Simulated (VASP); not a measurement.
# AcS (P6_3/mmc) in VASP: notebook, part 2 of 2

VASP 6.6.1. Earlier steps stand in the parts before.

## 4. Relaxation of shape and atoms at fixed volume, PBEsol

This run uses another cell than the first one, of 27.76 Å³/atom.

The input, INCAR:

```
  ALGO = Normal
  EDIFF = 1E-6
  EDIFFG = -0.01
  ENCUT = 600
  GGA = PS
  IBRION = 2
  ISIF = 4
  ISMEAR = 0
  LASPH = T
  LCHARG = F
  LREAL = F
  LWAVE = F
  NELM = 100
  NSW = 60
  PREC = Accurate
  SIGMA = 0.05
```

The input, KPOINTS:

```
k-points
0
Gamma
  10 10 4
```

The input, POSCAR:

```
AcS
1.0
    4.0843839986      0.0000000000      0.0000000000
   -2.0421919993      3.5371803016      0.0000000000
    0.0000000000      0.0000000000      7.6870269260
Ac S
2 2
Direct
    0.0000000000      0.0000000000      0.0000000000
    0.0000000000      0.0000000000      0.5000000000
    0.3333333333      0.6666666667      0.2500000000
    0.6666666667      0.3333333333      0.7500000000
```

Potentials or basis: VASP PAW PBE potentials, release 64 (Ac, S).

Run with:

```
cat potpaw_PBE.64/Ac/POTCAR potpaw_PBE.64/S/POTCAR > POTCAR
mpirun -np 1 vasp_std > vasp.out
```

OUTCAR:

```text
EDIFF = 1E-6
   EDIFFG = -0.01
   ENCUT = 600
   GGA = PS
   IBRION = 2
   ISIF = 4
   ISMEAR = 0
   LASPH = T
   LREAL = F
   NELM = 100
   NSW = 60
   PREC = Accurate

 ion  position               nearest neighbor table
   1  0.000  0.000  0.000-   3 3.04   4 3.04   4 3.04   3 3.04   4 3.04   3 3.04
   2  0.000  0.000  0.500-   3 3.04   4 3.04   4 3.04   3 3.04   4 3.04   3 3.04
   3  0.333  0.667  0.250-   1 3.04   2 3.04   1 3.04   2 3.04   1 3.04   2 3.04
   4  0.667  0.333  0.750-   1 3.04   2 3.04   1 3.04   2 3.04   1 3.04   2 3.04

  LATTYP: Found a hexagonal cell.
 ALAT       =     4.0843839986
 C/A-ratio  =     1.8820529433

  Lattice vectors:

 A1 = (   4.0843839986,   0.0000000000,   0.0000000000)
 A2 = (  -2.0421919993,   3.5371803016,   0.0000000000)
 A3 = (   0.0000000000,   0.0000000000,   7.6870269260)

Analysis of symmetry for initial positions (statically):
=====================================================================
 Subroutine PRICEL returns:
 Original cell was already a primitive cell.

 Routine SETGRP: Setting up the symmetry group for a
 hexagonal supercell.

 Subroutine GETGRP returns: Found 24 space group operations
 (whereof 12 operations were pure point group operations)
[... 217 lines left out ...]

  energy without entropy =      -25.26947960  energy(sigma->0) =      -25.27003392

 E-fermi :   7.7109     XC(G=0): -10.1922

 val. band max:        7.7101775571   @ k =   0.5000   0.0000   0.0000
 cond. band min:       7.7311146484   @ k =   0.0000   0.0000   0.5000
 fundamental gap:      0.0209370913
 Fermi energy:         7.7108818760

 k-point     1 :       0.0000    0.0000    0.0000
  band No.  band energies     occupation
      1     -27.9312      2.00000
      2     -27.8740      2.00000
      3      -9.2639      2.00000
      4      -7.4691      2.00000
      5      -7.4691      2.00000
      6      -7.3996      2.00000
[... 565 lines left out ...]
     20      10.2268      0.00000
     21      10.5803      0.00000

 [... further k-points ...]
[... 5 lines left out ...]
  --------------------------------------------------------------------------------------
  -------------------------------------------------------------------------------------
  Total        0.1897950      0.1897950      0.1300549      0.0000000     -0.0000000      0.0000000
  in kB        2.7381246      2.7381246      1.8762687      0.0000000     -0.0000000      0.0000000
  external PRESSURE =       2.4508393 kB  Pullay stress =       0.0000000 kB

 VOLUME and BASIS-vectors are now :
 -----------------------------------------------------------------------------
  energy-cutoff  :      600.00
  volume of cell :      111.06
      direct lattice vectors                 reciprocal lattice vectors
     4.086330758  0.000000000 -0.000000000     0.244718320  0.141288188  0.000000000
    -2.043165379  3.538866245 -0.000000000    -0.000000000  0.282576376  0.000000000
     0.000000000  0.000000000  7.679704352     0.000000000  0.000000000  0.130213346

 POSITION                                       TOTAL-FORCE (eV/Angst)
 -----------------------------------------------------------------------------------
      4.08633      0.00000     -0.00000         0.000000      0.000000     -0.000000
      4.08633      0.00000      3.83985         0.000000      0.000000     -0.000000
     -0.00000      2.35924      1.91993        -0.000000      0.000000      0.000000
      2.04317      1.17962      5.75978         0.000000     -0.000000      0.000000
 -----------------------------------------------------------------------------------
    total drift:                               -0.000000      0.000000      0.000000

  FREE ENERGIE OF THE ION-ELECTRON SYSTEM (eV)
  ---------------------------------------------------
  free  energy   TOTEN  =       -25.2705882464 eV

  energy  without entropy=      -25.2694795984  energy(sigma->0) =      -25.27003392

 reached required accuracy - stopping structural energy minimisation
```

CONTCAR:

```text
AcS
   1.00000000000000
     4.0863307581957873    0.0000000000000000   -0.0000000000000000
    -2.0431653790978936    3.5388662448650225   -0.0000000000000000
     0.0000000000000000    0.0000000000000000    7.6797043524517896
  Ac              S
     2     2
Direct
     1.0000000000000000    0.0000000000000000    0.0000000000000000
     1.0000000000000000    0.0000000000000000    0.5000000000000000
     0.3333333332999970    0.6666666667000030    0.2500000000000000
     0.6666666667000030    0.3333333332999970    0.7500000000000000

  0.00000000E+00  0.00000000E+00  0.00000000E+00
  0.00000000E+00  0.00000000E+00  0.00000000E+00
  0.00000000E+00  0.00000000E+00  0.00000000E+00
  0.00000000E+00  0.00000000E+00  0.00000000E+00
```

Run time: 2.5 min. Hardware: 1 thread of Intel Xeon Platinum 8488C (Sapphire Rapids), shared host; peak memory 0.37 GiB.

Results:

```
Free energy               : -25.2706 eV
Energy gained by relaxing : 0.0 meV/atom
Ionic steps               : 2
Pressure after relaxing   : 0.2 GPa
Band gap on the k mesh    : zero (bands 17 and 18 overlap by 1.07 eV)
```

Stress tensor (GPa, compression positive):
```
0.27 0.00 0.00
0.00 0.27 0.00
0.00 0.00 0.19
```

Final structure:
```yaml
crystal:
  lattice:
    - [4.08633, 0.00000, 0.00000]
    - [-2.04317, 3.53887, 0.00000]
    - [0.00000, 0.00000, 7.67970]
  atoms:
    - { symbol: Ac, position: [0.00000, 0.00000, 0.00000] }
    - { symbol: Ac, position: [0.00000, 0.00000, 0.50000] }
    - { symbol: S, position: [0.33333, 0.66667, 0.25000] }
    - { symbol: S, position: [0.66667, 0.33333, 0.75000] }
```

Levels at points of the mesh, in eV from the Fermi level:
```tsv
k point	band 13	band 14	band 15	band 16	band 17	band 18	band 19	band 20	band 21
(0.00, 0.00, 0.00)	-4.22	-3.51	-3.22	-3.22	-1.63	0.53	0.88	0.88	1.09
(0.50, 0.00, 0.00)	-4.49	-3.67	-3.31	-3.21	-1.45	0.00	2.63	2.93	3.01
(0.00, 0.00, 0.50)	-3.78	-3.78	-3.78	-3.78	0.02	0.02	1.56	1.56	1.56
(0.50, 0.00, 0.50)	-4.30	-4.30	-3.90	-3.90	-0.34	-0.34	2.28	2.28	3.42
```

Caveat: the PAW data sets were made with another functional, which shifts forces and pressure a little; spin-orbit coupling is left out, which moves the levels of the heavy elements.

## 5. The runs side by side

| task | cell | cutoff (eV) | gap on the mesh (eV) | pressure (GPa) |
| --- | --- | --- | --- | --- |
| relaxation of shape and atoms at fixed volume | relaxed from a = 4.031, b = 4.031, c = 7.607 Å, angles 90.0, 90.0, 120.0°, 4 atoms | 600 | none | 3.2 |
| single point | a = 4.090, b = 4.090, c = 7.665 Å, angles 90.0, 90.0, 120.0°, 4 atoms | 520 | none | 0.3 |
| relaxation of shape and atoms at fixed volume | relaxed from a = 4.084, b = 4.084, c = 7.687 Å, angles 90.0, 90.0, 120.0°, 4 atoms | 600 | none | 0.2 |

Alike in all rows: level PBEsol; potentials or basis VASP PAW PBE potentials, release 64 (Ac, S); no spin polarisation; k mesh 10 × 10 × 4; smearing gaussian 0.05 eV.

Caveats: the PAW data sets were made with another functional, which shifts forces and pressure a little; spin-orbit coupling is left out, which moves the levels of the heavy elements.

Absolute energies hang on the potentials; compare differences alone.

The gap in the log of VASP goes by the Fermi energy; the results here count the filled bands.